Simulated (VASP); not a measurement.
Input of a VASP 6.6.1 run:

File INCAR:

```
PREC = Accurate ; ENCUT = 600
EDIFF = 1E-6 ; ISMEAR = 0
SIGMA = 0.1 ; LREAL = F
LASPH = T ; NELM = 120
ALGO = Normal ; ISIF = 2
LWAVE = F ; LCHARG = F
GGA = PE ; NBANDS = 12
GGA_COMPAT = F
```

The input KPOINTS:

```
Automatic mesh
0
Gamma
  6 6 6
```

The input POSCAR:

```
SiF
1.0
    0.0000000000      2.6534840160      2.6534840160
    2.6534840160      0.0000000000      2.6534840160
    2.6534840160      2.6534840160      0.0000000000
Si F
1 1
Direct
    0.0000000000      0.0000000000      0.0000000000
    0.7500000000      0.7500000000      0.7500000000
```

Potentials or basis: VASP PAW PBE potentials, release 64 (Si, F).

Command:

```bash
$ cat potpaw_PBE.64/Si/POTCAR potpaw_PBE.64/F/POTCAR > POTCAR
$ mpirun -np 1 vasp_std > vasp.out
```

(1) Estimate the band gap on the k mesh.

(2) What does it give for the pressure?

Answers

(1) zero (an odd number of electrons rules out a gap without spin polarisation).

(2) -0.1 GPa.

Caveat: an odd number of electrons without spin polarisation forces a metal; a magnetic or distorted state may lie lower.

The PBE single point behind this (2 atoms in its input) took 11 s (wall time) on one MPI rank of AMD EPYC (Zen 3). The host was shared with other jobs.
